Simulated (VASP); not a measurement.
A run of VASP 6.6.1:

File INCAR:

```
SYSTEM = RaS
ALGO = Normal
EDIFF = 1E-6
ENCUT = 500
GGA = PE
GGA_COMPAT = .False.
ISIF = 2
ISMEAR = 0
LASPH = .True.
LCHARG = .False.
LREAL = .False.
LWAVE = .False.
NBANDS = 15
NELM = 120
PREC = Accurate
SIGMA = 0.05
```

KPOINTS

```
k-points
0
Gamma
  6 6 6
  0 0 0
```

POSCAR

```
RaS
1.0
    4.0453898220      0.0000000000      0.0000000000
    0.0000000000      4.0453898220      0.0000000000
    0.0000000000      0.0000000000      4.0453898220
Ra S
1 1
Direct
    0.0000000000      0.0000000000      0.0000000000
    0.5000000000      0.5000000000      0.5000000000
```

Potentials or basis: VASP PAW PBE potentials, release 64 (Ra_sv, S).

The run is started by

```console
$ cat potpaw_PBE.64/Ra_sv/POTCAR potpaw_PBE.64/S/POTCAR > POTCAR
$ mpirun -np 1 vasp_std > vasp.out
```

Hardware: 1 thread of Intel(R) Xeon(R) Platinum 8488C (Sapphire Rapids), with other jobs on the host.

How long does it take, and how much memory?

It took 17 s on 1 thread of Intel(R) Xeon(R) Platinum 8488C (Sapphire Rapids), with other jobs on the host, peak memory 0.18 GiB. Counts: scf iterations 14, k points 20.
